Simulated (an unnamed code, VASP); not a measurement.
## One calculation of Mn, two programs

```
CELL_PARAMETERS angstrom
0.00000 2.65271 2.65271
2.65271 0.00000 2.65271
2.65271 2.65271 0.00000
ATOMIC_POSITIONS crystal
Mn 0.00000 0.00000 0.00000
Mn 0.50000 0.50000 0.50000
```

Alike in both runs: task single point; functional r2SCAN; k mesh 12 × 12 × 12; occupations fermi-dirac, width 0.05 eV; collinear spin.

|  | VASP | unnamed code |
| --- | --- | --- |
| version | VASP 6.6.1 | unnamed code |
| potentials or method | VASP PAW PBE potentials, release 64 (Mn_pv) | plane waves (500 eV) with PAW, scalar-relativistic |
| plane-wave cutoff (eV) | 520 | 500 |
| valence electrons in the cell | 26 | 30 |

VASP gave:

```
pressure (GPa)                                                : -3.9
net moment per atom (μB)                                      : 0.00
size of the moment on the site where the two differ most (μB) : 4.02
```

Task: Estimate the unnamed code's values.

Result: Pressure (GPa): -4.0; net moment per atom (μB): 0.00; size of the moment on the site where the two differ most (μB): 4.00.

VASP's potentials were made for PBE, not for r2SCAN. Site moments also hang on the region over which each program counts them. The functional is the same, so the differences come from potentials, cutoffs and numerics. VASP's potentials hold 26 valence electrons a cell and the unnamed code's 30, so a difference there can come from the potentials and not from the codes. The unnamed code's warnings: stability check not made.

How long it took:

|  | VASP | unnamed code |
| --- | --- | --- |
| wall time | not given | 23 s |
| run on | 1 core | 1 thread |
| processor | Intel Xeon Platinum 8259CL (Skylake/Cascade Lake) | Intel Xeon Platinum 8259CL (Skylake/Cascade Lake) |
| launch command | `mpirun -np 1 vasp_std > vasp.out` | `dft run input.yaml --threads 1 --pin off --max-ram 3584MiB --backend cpu --events-out ev --progress --plain --runs-dir out` |

Each run was timed once on a host shared with other jobs, which can slow it. A run may also have computed things that aren't shown. The unnamed code was a development build. These times show the scale of the cost.
